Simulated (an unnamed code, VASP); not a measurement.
## Te: VASP beside the unnamed code

```
CELL_PARAMETERS angstrom
3.87752 0.00000 0.00000
-1.93876 3.35803 0.00000
0.00000 0.00000 5.92204
ATOMIC_POSITIONS crystal
Te 0.00000 0.00000 0.78982
Te 0.00000 0.00000 0.21018
```

Alike in both runs: task relaxation of cell and atoms; functional PBE; k mesh 6 × 6 × 4; occupations gaussian, width 0.1 eV; no spin polarisation.

|  | VASP | unnamed code |
| --- | --- | --- |
| version | VASP 6.6.1 | unnamed code |
| potentials or method | VASP PAW PBE potentials, release 64 (Te), cutoff 600 eV | scalar-relativistic, plane waves, PAW |
| valence electrons in the cell | 12 | 32 |

|  | VASP | unnamed code | unnamed code less VASP |
| --- | --- | --- | --- |
| gap on the k mesh at the Fermi level, each at its own relaxed structure (eV) | none | none | - |
| relaxed volume (Å³/atom) | 32.17 | 32.30 | +0.132 |
| relaxed cell length with the largest relative difference (Å) | 3.477 | 3.490 | +0.0136 |

A gap of «none» marks a metal or a gap that the smearing closes. VASP's potentials hold 12 valence electrons a cell and the unnamed code's 32, so a difference there can come from the potentials and not from the codes.

Spin-orbit coupling is off throughout. Noted on VASP's run: the volume moved by over 15 %.

Run times:

- unnamed code: 20 s of wall time on 1 thread of an AMD EPYC 7R43 (Zen 3), started by `dft run input.yaml --threads 1 --pin off --max-ram 2048MiB --backend cpu --events-out ev --progress --plain --runs-dir out`.

Each time is that of a single run on a shared host, so it is rough. The unnamed code's time covers its whole relaxation, of 10 steps. The unnamed code was a development build.
